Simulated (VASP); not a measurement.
TePbS4:

```
Te Pb S
1.0
     4.45234   -4.49618    0.00000
     4.45234    4.49618    0.00000
     0.00000    0.00000    4.22652
Te Pb S
1 1 4
Direct
  0.00000 0.00000 0.00000
  0.50000 0.50000 0.50000
  0.19390 0.80610 0.50000
  0.80610 0.19390 0.50000
  0.30317 0.30317 0.00000
  0.69683 0.69683 0.00000
```

The cell was generated, and may not be a known phase.

- Program: VASP 6.6.1
- Task: relaxation of cell and atoms
- Functional: PBE
- Potentials or basis: VASP PAW PBE potentials, release 64 (Te, Pb_d, S)
- Cutoff: 500 eV
- k mesh: 2 × 2 × 3
- Occupations: gaussian, width 0.15 eV
- Spin: no spin polarisation

At the start: pressure -2.6 GPa; volume 28.20 Å³/atom.

Problem. How do energy, volume and symmetry change on relaxing?

Solution. Over 5 steps the energy falls by 24.2 meV/atom and the volume is 26.95 Å³/atom (-4.5 %); space group Cmmm (No. 65, to 0.1 Å) before and after.

The path:
```tsv
step	energy change (eV)	largest force (eV/Å)	pressure (GPa)	volume (Å³)
1	0.0000	0.6677	-2.55	169.22
2	-0.1095	0.2968	0.92	158.44
3	-0.1114	0.3427	0.48	159.58
4	-0.1315	0.2223	0.30	160.29
5	-0.1454	0.0192	0.06	161.67
```

Final structure:
```cif
data_structure
_symmetry_space_group_name_H-M 'P 1'
_symmetry_Int_Tables_number 1
_cell_length_a 6.2418
_cell_length_b 6.2418
_cell_length_c 4.1528
_cell_angle_alpha 90.000
_cell_angle_beta 90.000
_cell_angle_gamma 92.228
_cell_volume 161.67
loop_
_atom_site_label
_atom_site_type_symbol
_atom_site_fract_x
_atom_site_fract_y
_atom_site_fract_z
_atom_site_occupancy
Te1 Te 0.00000 0.00000 0.00000 1
Pb1 Pb 0.50000 0.50000 0.50000 1
S1 S 0.18421 0.81579 0.50000 1
S2 S 0.81579 0.18421 0.50000 1
S3 S 0.29724 0.29724 0.00000 1
S4 S 0.70276 0.70276 0.00000 1
```

Caveat: the k points lie up to 0.50 Å⁻¹ apart in the final cell.

The PBE cell relaxation behind this (6 atoms in its input) needed 3.6 min on one MPI rank of Intel Xeon (Emerald Rapids). The command was `mpirun -np 1 vasp_std > vasp.out`. The host was shared with other jobs.
